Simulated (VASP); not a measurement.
# SnO (Pm-3m) in VASP: settings compared

SnO is run at these levels: PBE-based screened hybrid with 40 % exact exchange, PBE-based screened hybrid with 50 % exact exchange; tasks: single point.

Everything below comes from runs of VASP 6.6.1. Logs are shortened: lines on timing, memory, paths and dates and some standing lists are left out, and cuts for length are marked.

**1. The cell of the first run**

The structure is cubic, space group Pm-3m (No. 221). Conventional cell: a = 3.132 Å, b = 3.132 Å, c = 3.132 Å, α = 90.00°, β = 90.00°, γ = 90.00°. Sn (site symmetry m-3m) has 8 O at 2.71 Å and 6 Sn at 3.13 Å within 3.6 Å. O (site symmetry m-3m) has 8 Sn at 2.71 Å and 6 O at 3.13 Å within 3.6 Å.

**2. Single point, PBE-based screened hybrid with 40 % exact exchange**

Input file POSCAR:

```
SnO
1.0
    3.1319300000      0.0000000000      0.0000000000
    0.0000000000      3.1319300000      0.0000000000
    0.0000000000      0.0000000000      3.1319300000
Sn O
1 1
Direct
    0.0000000000      0.0000000000      0.0000000000
    0.5000000000      0.5000000000      0.5000000000
```

Input file INCAR.step1:

```
SYSTEM = SnO
  PREC = Accurate
  ENCUT = 520
  EDIFF = 1E-5
  ISMEAR = -1
  SIGMA = 0.05
  LREAL = .FALSE.
  LASPH = .TRUE.
  NELM = 100
  ALGO = Normal
  ISIF = 2
  LWAVE = .TRUE.
  NBANDS = 17
  GGA = PE
```

Input file INCAR.step2:

```
SYSTEM = SnO
  PREC = Accurate
  ENCUT = 520
  EDIFF = 1E-6
  ISMEAR = -1
  SIGMA = 0.05
  LREAL = .FALSE.
  LASPH = .TRUE.
  NELM = 100
  ALGO = Normal
  ISIF = 2
  LWAVE = .FALSE.
  LCHARG = .TRUE.
  GGA = PE
  LHFCALC = .TRUE.
  AEXX = 0.4
  HFSCREEN = 0.2
  PRECFOCK = Normal
  LELF = .TRUE.
  LVHAR = .TRUE.
  NBANDS = 17
  ISTART = 1
```

Input file KPOINTS:

```
regular mesh
0
G
  5 5 5
  0 0 0
```

Potentials or basis: VASP PAW PBE potentials, release 64 (Sn_d, O).

Started as:

```sh
> cat potpaw_PBE.64/Sn_d/POTCAR potpaw_PBE.64/O/POTCAR > POTCAR
> cp INCAR.step1 INCAR
> mpirun -np 1 vasp_std > vasp.out
> cp INCAR.step2 INCAR
> mpirun -np 1 vasp_std > vasp.out
```

OUTCAR:

```text
SYSTEM = SnO
   PREC = Accurate
   ENCUT = 520
   EDIFF = 1E-6
   ISMEAR = -1
   LREAL = .FALSE.
   LASPH = .TRUE.
   NELM = 100
   ISIF = 2
   GGA = PE
   LHFCALC = .TRUE.
   AEXX = 0.4
   HFSCREEN = 0.2
   PRECFOCK = Normal
   ISTART = 1

 ion  position               nearest neighbor table
   1  0.000  0.000  0.000-   2 2.71   2 2.71   2 2.71   2 2.71   2 2.71   2 2.71   2 2.71   2 2.71

   2  0.500  0.500  0.500-   1 2.71   1 2.71   1 2.71   1 2.71   1 2.71   1 2.71   1 2.71   1 2.71

  LATTYP: Found a simple cubic cell.
 ALAT       =     3.1319300000

  Lattice vectors:

 A1 = (   3.1319300000,   0.0000000000,   0.0000000000)
 A2 = (   0.0000000000,   3.1319300000,   0.0000000000)
 A3 = (   0.0000000000,   0.0000000000,   3.1319300000)

Analysis of symmetry for initial positions (statically):
=====================================================================
 Subroutine PRICEL returns:
 Original cell was already a primitive cell.

 Routine SETGRP: Setting up the symmetry group for a
 simple cubic supercell.

 Subroutine GETGRP returns: Found 48 space group operations
 (whereof 48 operations were pure point group operations)
 out of a pool of 48 trial point group operations.

The static configuration has the point symmetry O_h .

Analysis of symmetry for dynamics (positions and initial velocities):
=====================================================================
 Subroutine PRICEL returns:
 Original cell was already a primitive cell.

 Routine SETGRP: Setting up the symmetry group for a
 simple cubic supercell.

 Subroutine GETGRP returns: Found 48 space group operations
 (whereof 48 operations were pure point group operations)
 out of a pool of 48 trial point group operations.

The dynamic configuration has the point symmetry O_h .

 Subroutine INISYM returns: Found 48 space group operations
 (whereof 48 operations are pure point group operations),
 and found     1 'primitive' translations

----------------------------------------------------------------------------------------

                                     Primitive cell

  volume of cell :      30.7211

  direct lattice vectors                    reciprocal lattice vectors
     3.131930000  0.000000000  0.000000000     0.319291938  0.000000000  0.000000000
     0.000000000  3.131930000  0.000000000     0.000000000  0.319291938  0.000000000
     0.000000000  0.000000000  3.131930000     0.000000000  0.000000000  0.319291938

  length of vectors
     3.131930000  3.131930000  3.131930000     0.319291938  0.319291938  0.319291938

  position of ions in fractional coordinates (direct lattice)
     0.000000000  0.000000000  0.000000000
     0.500000000  0.500000000  0.500000000

  ion indices of the primitive-cell ions
   primitive index   ion index
                 1           1
                 2           2

----------------------------------------------------------------------------------------

 KPOINTS: regular mesh

Automatic generation of k-mesh.
 Grid dimensions read from file:
 generate k-points for:    5    5    5

 Generating k-lattice:

  Cartesian coordinates                     Fractional coordinates (reciprocal lattice)
     0.063858388  0.000000000  0.000000000     0.200000000  0.000000000  0.000000000
     0.000000000  0.063858388  0.000000000     0.000000000  0.200000000  0.000000000
     0.000000000  0.000000000  0.063858388     0.000000000  0.000000000  0.200000000

  Length of vectors
     0.063858388  0.063858388  0.063858388

  Shift w.r.t. Gamma in fractional coordinates (k-lattice)
     0.000000000  0.000000000  0.000000000

 Subroutine IBZKPT returns following result:
 ===========================================

 Found     10 irreducible k-points:

 Following reciprocal coordinates:
            Coordinates               Weight
  0.000000  0.000000  0.000000      1.000000
  0.200000  0.000000  0.000000      6.000000
  0.400000  0.000000  0.000000      6.000000
  0.200000  0.200000  0.000000     12.000000
  0.400000  0.200000  0.000000     24.000000
  0.400000  0.400000  0.000000     12.000000
  0.200000  0.200000  0.200000      8.000000
  0.400000  0.200000  0.200000     24.000000
  0.400000  0.400000  0.200000     24.000000
  0.400000  0.400000  0.400000      8.000000
   k-points           NKPTS =     10   k-points in BZ     NKDIM =    125   number of bands    NBANDS=     17
   number of dos      NEDOS =    301   number of ions     NIONS =      2
   total plane-waves  NPLWV =  13824
   dimension x,y,z NGX =    24 NGY =   24 NGZ =   24
   dimension x,y,z NGXF=    48 NGYF=   48 NGZF=   48
   ions per type =               1   1
   NGX,Y,Z   is equivalent  to a cutoff of  12.74, 12.74, 12.74 a.u.
   NGXF,Y,Z  is equivalent  to a cutoff of  25.48, 25.48, 25.48 a.u.
 SYSTEM =  SnO
   PREC   = accura    normal or accurate (medium, high low for compatibility)
   ISTART =      1    job   : 0-new  1-cont  2-samecut
   ICHARG =      0    charge: 1-file 2-atom 10-const
   ISPIN  =      1    spin polarized calculation?
   LNONCOLLINEAR =      F non collinear calculations
   LSORBIT =      F    spin-orbit coupling
   LASPH  =      T    aspherical Exc in radial PAW
   ENCUT  =  520.0 eV  38.22 Ry    6.18 a.u.   5.82  5.82  5.82*2*pi/ulx,y,z
   NELM   =    100;   NELMIN=  2; NELMDL=  0     # of ELM steps
   EDIFF  = 0.1E-05   stopping-criterion for ELM
   LREAL  =      F    real-space projection
   EDIFFG = 0.1E-04   stopping-criterion for IOM
   NSW    =      0    number of steps for IOM
   IBRION =     -1    ionic relax: 0-MD 1-quasi-New 2-CG
   NFREE  =      0    steps in history (QN), initial steepest desc. (CG)
   ISIF   =      2    stress and relaxation
   ISYM   =      3    0-nonsym 1-usesym 2-fastsym
   POTIM  = 0.5000    time-step for ionic-motion
   TEBEG  =    0.0;   TEEND  =   0.0 temperature during run
   PSTRESS=    0.0 pullay stress
   NELECT =      20.0000    total number of electrons
   NUPDOWN=      -1.0000    fix difference up-down
   EMIN   =  10.00;   EMAX   =-10.00  energy-range for DOS
   EFERMI =   0.00;   METHOD = LEGACY
   ISMEAR =    -1;   SIGMA  =   0.05  broadening in eV -4-tet -1-fermi 0-gaus
   EFERMI_NEDOS =   21; number of points for ismear=-14 and -15
   IALGO  =     38    algorithm
   IMIX   =      1    mixing-type and parameters
     AMIX     =   0.40;   BMIX     =  1.00
     AMIX_MAG =   1.60;   BMIX_MAG =  1.00
  volume/ion in A,a.u.               =      15.36       103.66
  Fermi-wavevector in a.u.,A,eV,Ry     =   1.418860  2.681256 27.390743  2.013163
  Thomas-Fermi vector in A             =   2.539941
   LORBIT       =      0    0 simple, 1 ext, 2 COOP (PROOUT), +10 PAW based schemes
   GGA     = PE    functional components
   LHFCALC =     T    Hartree Fock is set to
   PRECFOCK=normal    Normal, Fast or Accurate (Low or Medium for compatibility)
   ENCUT4O =  -1.0   cutoff for four orbital integrals eV
   NKREDX  =     1    reduce k-point grid by
   NKREDY  =     1    reduce k-point grid by
   NKREDZ  =     1    reduce k-point grid by
   AEXX    =    0.4000 exact exchange contribution
   HFSCREEN=    0.2000 screening length (either q_TF or 0.3 A-1)
   HFSCREENC=   0.2000 screening length for correlation (either q_TF or 0.3 A-1)
   ENCUTFOCK=  -1.0 apply spherical cutoff to Coloumb kernel
   IVDW    =     0    specifies the selected vdW correction
   LEPSILON=     F    determine dielectric tensor
   LRPA    =     F    only Hartree local field effects (RPA)
 non-spin polarized calculation
  energy-cutoff  :      520.00
  volume of cell :       30.72
 maximum number of plane-waves:       835
 NGX is ok and might be reduce to    24

 number of electron      19.9999986 magnetization

 Free energy of the ion-electron system (eV)
  ---------------------------------------------------
  ext. energy  EPLUGINS =         0.00000000
  ---------------------------------------------------
  free energy    TOTEN  =       -13.56767390 eV

  energy without entropy =      -13.56767390  energy(sigma->0) =      -13.56767390

 E-fermi :   7.9962     XC(G=0):  -8.0328

 val. band max:        6.7267853455   @ k =   0.4000   0.2000   0.0000
 cond. band min:       9.1487985554   @ k =   0.4000   0.4000   0.4000
 fundamental gap:      2.4220132099
 Fermi energy:         7.9962347392

 k-point     1 :       0.0000    0.0000    0.0000
  band No.  band energies     occupation
      1     -17.7756      2.00000
      2     -17.7756      2.00000
      3     -17.4348      2.00000
      4     -17.4348      2.00000
      5     -17.4348      2.00000
      6     -13.9075      2.00000
[... 9 lines left out ...]
     16      28.4521      0.00000
     17      29.1310      0.00000

 k-point     2 :       0.2000    0.0000    0.0000
  band No.  band energies     occupation
      1     -17.7702      2.00000
      2     -17.6880      2.00000
      3     -17.4664      2.00000
      4     -17.4664      2.00000
      5     -17.4323      2.00000
      6     -13.6826      2.00000
[... 9 lines left out ...]
     16      25.3918      0.00000
     17      27.4685      0.00000

 k-point     3 :       0.4000    0.0000    0.0000
  band No.  band energies     occupation
      1     -17.7615      2.00000
      2     -17.5464      2.00000
      3     -17.5169      2.00000
      4     -17.5169      2.00000
      5     -17.4280      2.00000
      6     -13.2767      2.00000
[... 9 lines left out ...]
     16      25.0568      0.00000
     17      27.0105      0.00000

 k-point     4 :       0.2000    0.2000    0.0000
  band No.  band energies     occupation
      1     -17.7252      2.00000
      2     -17.6377      2.00000
      3     -17.5136      2.00000
      4     -17.4651      2.00000
      5     -17.4601      2.00000
      6     -13.4587      2.00000
[... 9 lines left out ...]
     16      23.4699      0.00000
     17      26.2304      0.00000
[... 63 lines left out ...]
      1     -17.6252      2.00000
      2     -17.5909      2.00000
      3     -17.5517      2.00000
      4     -17.4939      2.00000
      5     -17.4795      2.00000
      6     -12.9061      2.00000
[... 9 lines left out ...]
     16      24.9951      0.00000
     17      25.8504      0.00000

 k-point     9 :       0.4000    0.4000    0.2000
  band No.  band energies     occupation
      1     -17.6656      2.00000
      2     -17.5524      2.00000
      3     -17.5457      2.00000
      4     -17.5430      2.00000
      5     -17.3943      2.00000
      6     -12.6397      2.00000
[... 9 lines left out ...]
     16      22.7523      0.00000
     17      28.1914      0.00000

 k-point    10 :       0.4000    0.4000    0.4000
  band No.  band energies     occupation
      1     -17.6298      2.00000
      2     -17.6095      2.00000
      3     -17.6095      2.00000
      4     -17.3904      2.00000
      5     -17.3904      2.00000
      6     -12.5277      2.00000
[... 9 lines left out ...]
     16      21.8918      0.00000
     17      30.5755      0.00000

------------------------ aborting loop because EDIFF is reached ----------------------------------------

  FORCE on cell =-STRESS in cart. coord.  units (eV):
  Direction    XX          YY          ZZ          XY          YZ          ZX
  --------------------------------------------------------------------------------------
  -------------------------------------------------------------------------------------
  Total       -1.1108417     -1.1108417     -1.1108417     -0.0000000     -0.0000000     -0.0000000
  in kB      -57.9330821    -57.9330821    -57.9330821     -0.0000000     -0.0000000     -0.0000000
  external PRESSURE =     -57.9330821 kB  Pullay stress =       0.0000000 kB

 VOLUME and BASIS-vectors are now :
 -----------------------------------------------------------------------------
  energy-cutoff  :      520.00
  volume of cell :       30.72
      direct lattice vectors                 reciprocal lattice vectors
     3.131930000  0.000000000  0.000000000     0.319291938  0.000000000  0.000000000
     0.000000000  3.131930000  0.000000000     0.000000000  0.319291938  0.000000000
     0.000000000  0.000000000  3.131930000     0.000000000  0.000000000  0.319291938

 POSITION                                       TOTAL-FORCE (eV/Angst)
 -----------------------------------------------------------------------------------
      0.00000      0.00000      0.00000         0.000000      0.000000      0.000000
      1.56597      1.56597      1.56597         0.000000      0.000000      0.000000
 -----------------------------------------------------------------------------------
    total drift:                                0.000001      0.000000     -0.000000

  FREE ENERGIE OF THE ION-ELECTRON SYSTEM (eV)
  ---------------------------------------------------
  free  energy   TOTEN  =       -13.5676738984 eV

  energy  without entropy=      -13.5676738984  energy(sigma->0) =      -13.56767390
```

Run time: 4.6 min. Hardware: 1 thread of Intel Xeon 6975P-C (Granite Rapids), shared host; peak memory 0.25 GiB.

Results:

| Property | Result |
| --- | --- |
| Free energy | -13.5677 eV |
| Pressure | -5.8 GPa |
| Band gap on the k mesh | 2.42 eV (least direct gap 2.89 eV) |

Caveat: the cell stands under tension; the PAW data sets were made with another functional, which shifts forces and pressure a little; spin-orbit coupling is left out, which moves the levels of the heavy elements; an odd mesh through Γ misses points on the zone boundary, where band edges can lie.

**3. Single point, PBE-based screened hybrid with 50 % exact exchange**

POSCAR is that of step 2.

Input file INCAR.step1:

```
PREC = Accurate
ENCUT = 520
EDIFF = 1E-5
ISMEAR = -1
SIGMA = 0.05
LREAL = False
LASPH = True
NELM = 80
ALGO = Normal
ISIF = 2
LWAVE = True
LCHARG = False
GGA = PE
NBANDS = 17
```

Input file INCAR.step2:

```
PREC = Accurate
ENCUT = 520
EDIFF = 1E-6
ISMEAR = -1
SIGMA = 0.05
LREAL = False
LASPH = True
NELM = 80
ALGO = Normal
ISIF = 2
LWAVE = False
LCHARG = False
GGA = PE
LHFCALC = True
AEXX = 0.5
HFSCREEN = 0.2
PRECFOCK = Normal
ISTART = 1
NBANDS = 17
```

Input file KPOINTS:

```
Automatic mesh
0
Gamma
  5 5 5
```

Potentials or basis: VASP PAW PBE potentials, release 64 (Sn_d, O).

Started as:

```sh
> cat potpaw_PBE.64/Sn_d/POTCAR potpaw_PBE.64/O/POTCAR > POTCAR
> cp INCAR.step1 INCAR
> mpirun -np 1 vasp_std > vasp.out
> cp INCAR.step2 INCAR
> mpirun -np 1 vasp_std > vasp.out
```

OUTCAR:

```text
PREC = Accurate
   ENCUT = 520
   EDIFF = 1E-6
   ISMEAR = -1
   LREAL = False
   LASPH = True
   NELM = 80
   ISIF = 2
   GGA = PE
   LHFCALC = True
   AEXX = 0.5
   HFSCREEN = 0.2
   PRECFOCK = Normal
   ISTART = 1

 ion  position               nearest neighbor table
   1  0.000  0.000  0.000-   2 2.71   2 2.71   2 2.71   2 2.71   2 2.71   2 2.71   2 2.71   2 2.71

   2  0.500  0.500  0.500-   1 2.71   1 2.71   1 2.71   1 2.71   1 2.71   1 2.71   1 2.71   1 2.71

[... 381 lines left out ...]
     17      31.0777      0.00000

------------------------ aborting loop because EDIFF is reached ----------------------------------------

  FORCE on cell =-STRESS in cart. coord.  units (eV):
  Direction    XX          YY          ZZ          XY          YZ          ZX
  --------------------------------------------------------------------------------------
  -------------------------------------------------------------------------------------
  Total       -1.3607990     -1.3607990     -1.3607990      0.0000000      0.0000000     -0.0000000
  in kB      -70.9689557    -70.9689557    -70.9689557      0.0000000      0.0000000     -0.0000000
  external PRESSURE =     -70.9689557 kB  Pullay stress =       0.0000000 kB

 VOLUME and BASIS-vectors are now :
 -----------------------------------------------------------------------------
  energy-cutoff  :      520.00
  volume of cell :       30.72
      direct lattice vectors                 reciprocal lattice vectors
     3.131930000  0.000000000  0.000000000     0.319291938  0.000000000  0.000000000
     0.000000000  3.131930000  0.000000000     0.000000000  0.319291938  0.000000000
     0.000000000  0.000000000  3.131930000     0.000000000  0.000000000  0.319291938

 POSITION                                       TOTAL-FORCE (eV/Angst)
 -----------------------------------------------------------------------------------
      0.00000      0.00000      0.00000         0.000000      0.000000      0.000000
      1.56597      1.56597      1.56597         0.000000      0.000000      0.000000
 -----------------------------------------------------------------------------------
    total drift:                               -0.000000      0.000000     -0.000000

  FREE ENERGIE OF THE ION-ELECTRON SYSTEM (eV)
  ---------------------------------------------------
  free  energy   TOTEN  =       -14.5608035712 eV

  energy  without entropy=      -14.5608035712  energy(sigma->0) =      -14.56080357
```

Run time: 5.5 min. Hardware: 1 thread of Intel Xeon 6975P-C (Granite Rapids), shared host; peak memory 0.25 GiB.

What came out:

| Property | Result |
| --- | --- |
| Free energy | -14.5608 eV |
| Pressure | -7.1 GPa |
| Band gap on the k mesh | 2.72 eV (least direct gap 3.20 eV) |

Caveat: the cell stands under tension; the PAW data sets were made with another functional, which shifts forces and pressure a little; spin-orbit coupling is left out, which moves the levels of the heavy elements; an odd mesh through Γ misses points on the zone boundary, where band edges can lie.
